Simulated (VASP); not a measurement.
Wanted: the native input for a VASP 6.6.1 run.

- Task: single point
- Functional: PBEsol
- Potentials or basis: VASP PAW PBE potentials, release 64 (Si, Ge_d)
- Cutoff: 500 eV
- k mesh: 4 × 4 × 4
- Occupations: gaussian, width 0.01 eV
- Spin: no spin polarisation
- Dipole correction: no
- Further INCAR settings: ALGO = Normal; EDIFF = 1e-06; NBANDS = 26

The structure of SiGe lies in POSCAR:

```
SiGe
1.0
    1.9620006346      1.1327615945      6.4003360102
   -1.9620006346      1.1327615945      6.4003360102
    0.0000000000     -2.2655231891      6.4003360102
Si Ge
2 2
Direct
    0.4388308774      0.4388308774      0.4388308774
    0.5611691226      0.5611691226      0.5611691226
    0.9359736046      0.9359736046      0.9359736046
    0.0640263954      0.0640263954      0.0640263954
```

These files were run (other wordings do the same):

INCAR

```
SYSTEM = SiGe
PREC = Accurate ; ENCUT = 500
EDIFF = 1E-6 ; ISMEAR = 0
SIGMA = 0.01 ; LREAL = .FALSE.
LASPH = .TRUE. ; NELM = 120
ALGO = Normal ; ISIF = 2
LWAVE = .FALSE. ; LCHARG = .FALSE.
GGA = PS ; NBANDS = 26
GGA_COMPAT = .FALSE.
```

KPOINTS

```
regular mesh
0
G
  4 4 4
  0 0 0
```

Potentials or basis: VASP PAW PBE potentials, release 64 (Si, Ge_d).

Launch:

```bash
$ cat potpaw_PBE.64/Si/POTCAR potpaw_PBE.64/Ge_d/POTCAR > POTCAR
$ mpirun -np 1 vasp_std > vasp.out
```

Results of the run:

- Pressure: -0.1 GPa
- Largest force: 0.042 eV/Å
- Band gap on the k mesh: 0.32 eV, indirect (least direct gap 0.86 eV)

Caveat: the k points lie up to 0.47 Å⁻¹ apart; the PAW data sets were made with another functional, which shifts forces and pressure a little.

Run time: 31 s on 1 thread of Intel(R) Xeon(R) 6975P-C (Granite Rapids), with other jobs on the host, peak memory 0.33 GiB.
